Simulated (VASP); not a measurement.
The system is NiO.

```
CELL_PARAMETERS angstrom
0.00000 2.08590 2.08590
2.08590 0.00000 2.08590
2.08590 2.08590 0.00000
ATOMIC_POSITIONS crystal
Ni 0.00000 0.00000 0.00000
O 0.50000 0.50000 0.50000
```

```yaml
Program: VASP 6.6.1
Task: relaxation of cell and atoms
Functional: PBE
Potentials_or_basis: VASP PAW PBE potentials, release 64 (Ni, O)
Cutoff: 600 eV
k_mesh: 8 × 8 × 8
Occupations: methfessel-paxton, width 0.1 eV
Spin: collinear spin, ferromagnetic start
Starting_moments: "[1.5, 0.0] μB"
```

At the start: pressure 6.5 GPa; volume 9.08 Å³/atom.

Question: Where does the relaxation end?

Answer: Over 3 steps the energy falls by 5.9 meV/atom and the volume is 9.38 Å³/atom (+3.3 %); space group Fm-3m (No. 225, to 0.1 Å) before and after; moment 1.85 μB per cell.

Step by step:
```csv
step,energy change (eV),largest force (eV/Å),pressure (GPa),volume (Å³)
1,0.0000,0.0000,6.46,18.15
2,-0.0076,0.0000,-3.46,19.13
3,-0.0118,0.0000,0.02,18.75
```

Final structure:
```
Ni O
1.0
     0.00000    2.10876    2.10876
     2.10876    0.00000    2.10876
     2.10876    2.10876    0.00000
Ni O
1 1
Direct
  0.00000 0.00000 0.00000
  0.50000 0.50000 0.50000
```

Caveat: a cell with one magnetic atom can't hold antiferromagnetic order, which such compounds often take.

Cost: the PBE cell relaxation behind this (2 atoms in its input) needed 50 s on one MPI rank of Intel Xeon (Emerald Rapids). The command was `mpirun -np 1 vasp_std > vasp.out`. The host was shared with other jobs.
